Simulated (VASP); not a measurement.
# LiMgBN2 (I-4m2) in VASP: a series of runs, part 2 of 2

VASP 6.6.1. The steps go on from the part before.

## 3. Single point, r2SCAN (12.97 Å³/atom)

This run uses another cell than the first one, of 12.97 Å³/atom.

File POSCAR:

```
LiMgBN2
1.0
   -1.9037687249      1.9037687249      4.4723703875
    1.9037687249     -1.9037687249      4.4723703875
    1.9037687249      1.9037687249     -4.4723703875
Li Mg B N
1 1 1 2
Direct
    0.2500000000      0.7500000000      0.5000000000
    0.7500000000      0.2500000000      0.5000000000
    0.5000000000      0.5000000000      0.0000000000
    0.6508939408      0.6508939408      0.0000000000
    0.3491060592      0.3491060592      0.0000000000
```

File INCAR.step1:

```
PREC = Accurate
ENCUT = 520
ISMEAR = 0
SIGMA = 0.01
LREAL = False
LASPH = True
NELM = 60
NBANDS = 17
GGA = PE
ALGO = Normal
EDIFF = 1E-4
LWAVE = True
LCHARG = False
```

File INCAR.step2:

```
PREC = Accurate
ENCUT = 520
EDIFF = 1E-6
ISMEAR = 0
SIGMA = 0.01
LREAL = False
LASPH = True
NELM = 60
ALGO = Normal
ISIF = 2
LWAVE = False
LCHARG = True
METAGGA = R2SCAN
LMIXTAU = True
LELF = True
LVHAR = True
NBANDS = 17
ISTART = 1
```

File KPOINTS:

```
regular mesh
0
Gamma
  8 8 8
```

Potentials or basis: VASP PAW PBE potentials, release 64 (Li_sv, Mg, B, N).

Run with:

```
$ cat potpaw_PBE.64/Li_sv/POTCAR potpaw_PBE.64/Mg/POTCAR potpaw_PBE.64/B/POTCAR potpaw_PBE.64/N/POTCAR > POTCAR
$ cp INCAR.step1 INCAR
$ mpirun -np 1 vasp_std > vasp.out
$ cp INCAR.step2 INCAR
$ mpirun -np 1 vasp_std > vasp.out
```

OUTCAR:

```text
PREC = Accurate
   ENCUT = 520
   EDIFF = 1E-6
   ISMEAR = 0
   LREAL = False
   LASPH = True
   NELM = 60
   ISIF = 2
   METAGGA = R2SCAN
   ISTART = 1

 ion  position               nearest neighbor table
   1  0.250  0.750  0.500-   5 2.10   4 2.10   5 2.10   4 2.10   2 2.69   2 2.69   2 2.69   2 2.69

   2  0.750  0.250  0.500-   5 2.10   4 2.10   5 2.10   4 2.10   1 2.69   1 2.69   1 2.69   1 2.69

   3  0.500  0.500  0.000-   4 1.35   5 1.35
   4  0.651  0.651  0.000-   3 1.35   2 2.10   1 2.10   1 2.10   2 2.10
   5  0.349  0.349  0.000-   3 1.35   2 2.10   1 2.10   1 2.10   2 2.10

  LATTYP: Found a body centered tetragonal cell.
 ALAT       =     3.8075374498
 C/A-ratio  =     2.3492193821

  Lattice vectors:

 A1 = (  -1.9037687249,   1.9037687249,   4.4723703875)
 A2 = (   1.9037687249,  -1.9037687249,   4.4723703875)
 A3 = (   1.9037687249,   1.9037687249,  -4.4723703875)

Analysis of symmetry for initial positions (statically):
=====================================================================
 Subroutine PRICEL returns:
 Original cell was already a primitive cell.

 Routine SETGRP: Setting up the symmetry group for a
 body centered tetragonal supercell.

 Subroutine GETGRP returns: Found  8 space group operations
 (whereof  8 operations were pure point group operations)
 out of a pool of 16 trial point group operations.

The static configuration has the point symmetry D_2d.

Analysis of symmetry for dynamics (positions and initial velocities):
=====================================================================
 Subroutine PRICEL returns:
 Original cell was already a primitive cell.

 Routine SETGRP: Setting up the symmetry group for a
 body centered tetragonal supercell.

 Subroutine GETGRP returns: Found  8 space group operations
 (whereof  8 operations were pure point group operations)
 out of a pool of 16 trial point group operations.

The dynamic configuration has the point symmetry D_2d.

 Subroutine INISYM returns: Found  8 space group operations
 (whereof  8 operations are pure point group operations),
 and found     1 'primitive' translations

----------------------------------------------------------------------------------------

                                     Primitive cell

  volume of cell :      64.8375

  direct lattice vectors                    reciprocal lattice vectors
    -1.903768725  1.903768725  4.472370387     0.000000000  0.262636944  0.111797538
     1.903768725 -1.903768725  4.472370387     0.262636944  0.000000000  0.111797538
     1.903768725  1.903768725 -4.472370387     0.262636944  0.262636944  0.000000000

  length of vectors
     5.220226777  5.220226777  5.220226777     0.285441507  0.285441507  0.371424728

  position of ions in fractional coordinates (direct lattice)
     0.250000000  0.750000000  0.500000000
     0.750000000  0.250000000  0.500000000
     0.500000000  0.500000000  0.000000000
     0.650893941  0.650893941  0.000000000
     0.349106059  0.349106059  0.000000000

  ion indices of the primitive-cell ions
   primitive index   ion index
                 1           1
                 2           2
                 3           3
                 4           4
                 5           5

[... 21 lines left out ...]
 Subroutine IBZKPT returns following result:
 ===========================================

 Found     59 irreducible k-points:

 Following reciprocal coordinates:
            Coordinates               Weight
  0.000000  0.000000  0.000000      1.000000
  0.125000  0.000000  0.000000      8.000000
  0.250000  0.000000  0.000000      8.000000
  0.375000 -0.000000  0.000000      8.000000
  0.500000  0.000000  0.000000      4.000000
  0.125000  0.125000  0.000000      8.000000
[... 16 lines left out ...]
  0.250000  0.125000  0.125000     16.000000
  0.375000  0.125000  0.125000      8.000000
 [... further k-points ...]
   k-points           NKPTS =     59   k-points in BZ     NKDIM =     59   number of bands    NBANDS=     17
   number of dos      NEDOS =    301   number of ions     NIONS =      5
   total plane-waves  NPLWV =  64000
   dimension x,y,z NGX =    40 NGY =   40 NGZ =   40
   dimension x,y,z NGXF=    80 NGYF=   80 NGZF=   80
   ions per type =               1   1   1   2
   NGX,Y,Z   is equivalent  to a cutoff of  12.74, 12.74, 12.74 a.u.
   NGXF,Y,Z  is equivalent  to a cutoff of  25.48, 25.48, 25.48 a.u.
 SYSTEM =  unknown system
   PREC   = accura    normal or accurate (medium, high low for compatibility)
   ISTART =      1    job   : 0-new  1-cont  2-samecut
   ICHARG =      0    charge: 1-file 2-atom 10-const
   ISPIN  =      1    spin polarized calculation?
   LNONCOLLINEAR =      F non collinear calculations
   LSORBIT =      F    spin-orbit coupling
   LASPH  =      T    aspherical Exc in radial PAW
   ENCUT  =  520.0 eV  38.22 Ry    6.18 a.u.   9.71  9.71  9.71*2*pi/ulx,y,z
   NELM   =     60;   NELMIN=  2; NELMDL=  0     # of ELM steps
   EDIFF  = 0.1E-05   stopping-criterion for ELM
   LREAL  =      F    real-space projection
   EDIFFG = 0.1E-04   stopping-criterion for IOM
   NSW    =      0    number of steps for IOM
   IBRION =     -1    ionic relax: 0-MD 1-quasi-New 2-CG
   NFREE  =      0    steps in history (QN), initial steepest desc. (CG)
   ISIF   =      2    stress and relaxation
   ISYM   =      2    0-nonsym 1-usesym 2-fastsym
   POTIM  = 0.5000    time-step for ionic-motion
   TEBEG  =    0.0;   TEEND  =   0.0 temperature during run
   PSTRESS=    0.0 pullay stress
   NELECT =      18.0000    total number of electrons
   NUPDOWN=      -1.0000    fix difference up-down
   EMIN   =  10.00;   EMAX   =-10.00  energy-range for DOS
   EFERMI =   0.00;   METHOD = LEGACY
   ISMEAR =     0;   SIGMA  =   0.01  broadening in eV -4-tet -1-fermi 0-gaus
   EFERMI_NEDOS =   21; number of points for ismear=-14 and -15
   IALGO  =     38    algorithm
   IMIX   =      4    mixing-type and parameters
     AMIX     =   0.40;   BMIX     =  1.00
     AMIX_MAG =   1.60;   BMIX_MAG =  1.00
  volume/ion in A,a.u.               =      12.97        87.51
  Fermi-wavevector in a.u.,A,eV,Ry     =   1.067965  2.018161 15.518110  1.140549
  Thomas-Fermi vector in A             =   2.203598
   LORBIT       =      0    0 simple, 1 ext, 2 COOP (PROOUT), +10 PAW based schemes
   METAGGA = R2SCAN    functional components
   LHFCALC =     F    Hartree Fock is set to
   AEXX    =    0.0000 exact exchange contribution
   IVDW    =     0    specifies the selected vdW correction
   LEPSILON=     F    determine dielectric tensor
   LRPA    =     F    only Hartree local field effects (RPA)
 non-spin polarized calculation
 Gauss-broadening in eV      SIGMA  =   0.01
  energy-cutoff  :      520.00
  volume of cell :       64.84
 maximum number of plane-waves:      1760
   NGX = 19   NGY = 19   NGZ = 19

 number of electron      18.0000001 magnetization

 Free energy of the ion-electron system (eV)
  ---------------------------------------------------
  ext. energy  EPLUGINS =         0.00000000
  ---------------------------------------------------
  free energy    TOTEN  =       -37.72730174 eV

  energy without entropy =      -37.72730174  energy(sigma->0) =      -37.72730174

 E-fermi :   0.8166     XC(G=0):  -9.0501

 val. band max:        0.6287137974   @ k =   0.5000   0.5000   0.5000
 cond. band min:       3.5276210166   @ k =   0.0000   0.0000   0.0000
 fundamental gap:      2.8989072191
 Fermi energy:         0.8165520468

 k-point     1 :       0.0000    0.0000    0.0000
  band No.  band energies     occupation
      1     -44.3012      2.00000
      2     -14.5813      2.00000
      3     -13.5413      2.00000
      4      -4.3322      2.00000
      5      -2.0249      2.00000
      6      -1.5045      2.00000
[... 457 lines left out ...]
      4      -3.8770      2.00000
      5      -3.4552      2.00000
      6      -2.4368      2.00000
[... 9 lines left out ...]
     16      12.0948      0.00000
     17      13.8809      0.00000

 [... further k-points ...]
[... 5 lines left out ...]
  --------------------------------------------------------------------------------------
  -------------------------------------------------------------------------------------
  Total       -0.9935566     -0.9935566     -2.3332838      0.0000000     -0.0000000      0.0000000
  in kB      -24.5514459    -24.5514459    -57.6569971      0.0000000     -0.0000000      0.0000000
  external PRESSURE =     -35.5866296 kB  Pullay stress =       0.0000000 kB

 VOLUME and BASIS-vectors are now :
 -----------------------------------------------------------------------------
  energy-cutoff  :      520.00
  volume of cell :       64.84
      direct lattice vectors                 reciprocal lattice vectors
    -1.903768725  1.903768725  4.472370387     0.000000000  0.262636944  0.111797538
     1.903768725 -1.903768725  4.472370387     0.262636944  0.000000000  0.111797538
     1.903768725  1.903768725 -4.472370387     0.262636944  0.262636944  0.000000000

 POSITION                                       TOTAL-FORCE (eV/Angst)
 -----------------------------------------------------------------------------------
      1.90377      0.00000      2.23619        -0.000000     -0.000000      0.000000
      0.00000      1.90377      2.23619        -0.000000     -0.000000      0.000000
      0.00000      0.00000      4.47237        -0.000000     -0.000000      0.000000
      0.00000      0.00000      5.82208         0.000000      0.000000     -0.476639
      0.00000      0.00000      3.12266        -0.000000     -0.000000      0.476639
 -----------------------------------------------------------------------------------
    total drift:                               -0.000000      0.000000     -0.000000

  FREE ENERGIE OF THE ION-ELECTRON SYSTEM (eV)
  ---------------------------------------------------
  free  energy   TOTEN  =       -37.7273017414 eV

  energy  without entropy=      -37.7273017414  energy(sigma->0) =      -37.72730174
```

Run time: 4.4 min. Hardware: 1 thread of Intel Xeon 6975P-C (Granite Rapids), shared host; peak memory 0.3 GiB.

Results:

```yaml
Free_energy: -37.7273 eV
Largest_force: 0.477 eV/Å
Band_gap_on_the_k_mesh: 2.90 eV (least direct gap 3.84 eV)
```

Forces in eV/Å, atoms in the order of the input:
```
Li   0.000  0.000  0.000
Mg   0.000  0.000  0.000
B    0.000  0.000  0.000
N    0.000  0.000 -0.477
N    0.000  0.000  0.477
```

Levels at points of the mesh, in eV from the valence-band top:
| k point | band 7 | band 8 | band 9 | band 10 | band 11 | band 12 |
| --- | --- | --- | --- | --- | --- | --- |
| (0.00, 0.00, 0.00) | -2.13 | -1.35 | -1.35 | 2.90 | 6.54 | 8.55 |
| (0.50, 0.00, 0.00) | -2.39 | -1.15 | -0.62 | 5.76 | 6.20 | 7.82 |
| (0.50, 0.50, 0.00) | -3.01 | -1.90 | -0.47 | 5.34 | 6.23 | 7.26 |
| (0.50, 0.50, 0.50) | -2.94 | 0.00 | 0.00 | 3.84 | 6.94 | 7.27 |

Caveat: the cutoff is under 1.25 times the usual one of these potentials, so pressure, stress and relaxed cells hold a basis-set (Pulay) error; the PAW data sets were made with another functional, which shifts forces and pressure a little. A k mesh can miss the band edges.

## 4. Single point, r2SCAN (13.35 Å³/atom)

This run uses another cell than the first one, of 13.35 Å³/atom.

Edit POSCAR of step 3 so:

```diff
@@ -2,5 +2,5 @@
 1.0
-   -1.9037687249      1.9037687249      4.4723703875
-    1.9037687249     -1.9037687249      4.4723703875
-    1.9037687249      1.9037687249     -4.4723703875
+   -1.9220753165      1.9220753165      4.5153765871
+    1.9220753165     -1.9220753165      4.5153765871
+    1.9220753165      1.9220753165     -4.5153765871
 Li Mg B N
```

File INCAR.step1:

```
SYSTEM = LiMgBN2
PREC = Accurate
ENCUT = 520
ISMEAR = 0
SIGMA = 0.01
LREAL = .False.
LASPH = .True.
NELM = 100
NBANDS = 17
GGA = PE
ALGO = Normal
EDIFF = 1E-4
LWAVE = .True.
LCHARG = .False.
```

File INCAR.step2:

```
SYSTEM = LiMgBN2
PREC = Accurate
ENCUT = 520
EDIFF = 1E-7
ISMEAR = 0
SIGMA = 0.01
LREAL = .False.
LASPH = .True.
NELM = 100
ALGO = Normal
ISIF = 2
LWAVE = .False.
LCHARG = .False.
METAGGA = R2SCAN
LMIXTAU = .True.
NBANDS = 17
ISTART = 1
```

File KPOINTS:

```
regular mesh
0
Gamma
  8 8 8
  0 0 0
```

Run with:

```
$ cat potpaw_PBE.64/Li_sv/POTCAR potpaw_PBE.64/Mg/POTCAR potpaw_PBE.64/B/POTCAR potpaw_PBE.64/N/POTCAR > POTCAR
$ cp INCAR.step1 INCAR
$ mpirun -np 1 vasp_std > vasp.out
$ cp INCAR.step2 INCAR
$ mpirun -np 1 vasp_std > vasp.out
```

Run time: 3.6 min. Hardware: 1 thread of Intel Xeon 6975P-C (Granite Rapids), shared host; peak memory 0.31 GiB.

It converged, with:

| Quantity | Value |
| --- | --- |
| Free energy | -37.6719 eV |
| Largest force | 0.929 eV/Å |
| Band gap on the k mesh | 2.82 eV (least direct gap 3.80 eV) |

Forces on the atoms (eV/Å):
```
Li   0.000  0.000  0.000
Mg   0.000  0.000  0.000
B    0.000  0.000  0.000
N    0.000  0.000 -0.929
N    0.000  0.000  0.929
```

Levels at points of the mesh, in eV from the valence-band top:
```tsv
k point	band 5	band 6	band 7	band 8	band 9	band 10	band 11	band 12	band 13	band 14
(0.00, 0.00, 0.00)	-2.64	-2.08	-2.08	-1.31	-1.31	2.82	6.46	8.38	8.38	8.96
(0.50, 0.00, 0.00)	-4.14	-2.67	-2.33	-1.13	-0.60	5.67	6.09	7.68	8.23	9.22
(0.50, 0.50, 0.00)	-3.91	-3.37	-2.93	-1.86	-0.46	5.30	6.12	7.13	8.14	10.61
(0.50, 0.50, 0.50)	-3.88	-2.87	-2.87	0.00	0.00	3.80	6.73	7.13	7.13	9.15
```

Caveat: the cutoff is under 1.25 times the usual one of these potentials, so pressure, stress and relaxed cells hold a basis-set (Pulay) error; the PAW data sets were made with another functional, which shifts forces and pressure a little.

## 5. The runs side by side

```csv
cell,gap on the mesh (eV),largest force (eV/Å)
"a = 5.169 Å, angles 137.2, 137.2, 62.1°, 5 atoms",2.98,0.02
"a = 5.220 Å, angles 137.2, 137.2, 62.1°, 5 atoms",2.90,0.48
"a = 5.270 Å, angles 137.2, 137.2, 62.1°, 5 atoms",2.82,0.93
```

Alike in all rows: task single point; level r2SCAN; potentials or basis VASP PAW PBE potentials, release 64 (Li_sv, Mg, B, N); no spin polarisation; k mesh 8 × 8 × 8; cutoff (eV) 520; smearing gaussian 0.01 eV.

Caveats: the cutoff is under 1.25 times the usual one of these potentials, so pressure, stress and relaxed cells hold a basis-set (Pulay) error; the PAW data sets were made with another functional, which shifts forces and pressure a little.

Absolute energies hang on the potentials; compare differences alone.
